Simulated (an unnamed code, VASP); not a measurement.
## Co: VASP beside the unnamed code

The input INCAR:

```
PREC     = Accurate       # precision mode
ENCUT    = 600            # plane-wave cutoff, eV
EDIFF    = 1E-6           # SCF threshold, eV
ISMEAR   = -1             # smearing method
SIGMA    = 0.05           # smearing width, eV
LREAL    = False          # projectors in reciprocal space
LASPH    = True           # aspherical terms in the spheres
NELM     = 200            # most SCF steps
ALGO     = Normal         # electronic algorithm
ISIF     = 2              # what is computed and relaxed
LWAVE    = False          # write WAVECAR
LCHARG   = False          # write CHGCAR
LNONCOLLINEAR= True           # non-collinear magnetism
MAGMOM   = 0 0 -1.666 0 0 -1.666 # initial moments
LORBIT   = 11             # projections on sites
LSORBIT  = True           # spin-orbit coupling
GGA_COMPAT= False        
LORBMOM  = True         
LMAXMIX  = 4              # l up to which the mixer works
GGA      = PE             # functional
NBANDS   = 30             # bands
```

KPOINTS

```
regular mesh
0
Gamma
  13 13 9
```

The input POSCAR:

```
Co
1.0
    2.4430857782      0.0000000000      0.0000000000
    0.0000000000      2.4430857782      0.0000000000
    0.0000000000      0.0000000000      3.4532984731
Co
2
Direct
    0.0000000000      0.0000000000      0.0000000000
    0.5000000000      0.5000000000      0.5000000000
```

Input for the unnamed code:

```yaml
crystal:
  lattice:
    - [2.4430857782, 0.0, 0.0]
    - [0.0, 2.4430857782, 0.0]
    - [0.0, 0.0, 3.4532984731]
  atoms:
    - { symbol: Co, position: [0.0, 0.0, 0.0], spin: -1.666, spin_axis: [0, 0, 1] }
    - { symbol: Co, position: [0.5, 0.5, 0.5], spin: -1.666, spin_axis: [0, 0, 1] }
hamiltonian:
  xc: pbe
  pseudopotentials:
    kind: paw_fr
    paw:
      Co: "pseudopotentials/Co.paw"
basis:
  ecutwfc: 420
  fft_grid_basis: typed
kpoints:
  mp_grid: { grid: [13, 13, 9], shift: [0, 0, 0] }
magnetization:
  noncollinear: true
  spin_orbit: true
scf:
  occupations: { method: fermi_dirac, width: 0.05 }
```

Alike in both runs: task single point; functional PBE; k mesh 13 × 13 × 9; occupations fermi-dirac, width 0.05 eV; non-collinear spin, spin-orbit coupling.

|  | VASP | unnamed code |
| --- | --- | --- |
| version | VASP 6.6.1 | unnamed code |
| potentials or method | VASP PAW PBE potentials, release 64 (Co) | plane waves (420 eV) with PAW, fully relativistic with spin-orbit coupling |
| plane-wave cutoff (eV) | 600 | 420 |
| valence electrons in the cell | 18 | 34 |

```tsv
	VASP	unnamed code	unnamed code less VASP
net moment per atom (μB)	1.60	1.60	+0.007
```

The functional is the same, so the differences come from potentials, cutoffs and numerics. VASP's potentials hold 18 valence electrons a cell and the unnamed code's 34, so a difference there can come from the potentials and not from the codes.

Time and hardware:

- unnamed code: 52 s of wall time on 1 thread of an Intel Xeon Platinum 8259CL (Skylake/Cascade Lake), started by `dft run input.yaml --threads 1 --pin off --max-ram 3584MiB --backend cpu --events-out ev --progress --plain --runs-dir out`.

Each run was timed once on a host shared with other jobs, which can slow it. A run may also have computed things that aren't shown. The unnamed code was a development build.
